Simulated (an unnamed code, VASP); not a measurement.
## One calculation of TiS2, two programs

```
Ti S
1.0
     3.41483    0.00000    0.00000
    -1.70742    2.95733    0.00000
     0.00000    0.00000    6.54006
Ti S
1 2
Direct
  0.00000 0.00000 0.00000
  0.33333 0.66667 0.21700
  0.66667 0.33333 0.78300
```

Alike in both runs: functional PBE; k mesh 12 × 12 × 8; occupations gaussian, width 0.1 eV; no spin polarisation.

The unnamed code relaxed the structure, and its values are those at the end. VASP's run is a single point on that final structure, the one shown.

|  | VASP | unnamed code |
| --- | --- | --- |
| version | VASP 6.6.1 | unnamed code |
| potentials or method | VASP PAW PBE potentials, release 64 (Ti_sv, S) | scalar-relativistic, plane waves, PAW |
| plane-wave cutoff (eV) | 500 | 420 |
| valence electrons in the cell | 24 | 24 |

The unnamed code gave:

| Item | Value |
| --- | --- |
| gap on the k mesh at the Fermi level (eV) | none |
| pressure (GPa) | 0.0 |
| rms of the force components (eV/Å) | 0.001 |

Question: Estimate VASP's values.

Answer: gap on the k mesh at the Fermi level (eV): none; pressure (GPa): 0.0; rms of the force components (eV/Å): 0.005.

A gap of «none» marks a metal or a gap that the smearing closes. With one functional, cell and mesh, what is left measures potentials, basis and numerics.

Cost of the runs:

- unnamed code: 94 s of wall time on 1 thread of an Arm Neoverse V1, started by `dft run input.yaml --threads 1 --pin off --max-ram 2560MiB --backend cpu --events-out ev --progress --plain --runs-dir out`.

Each time is that of a single run on a host shared with other jobs, which can slow it. The unnamed code's time covers its whole relaxation, of 13 steps. The unnamed code was a development build.
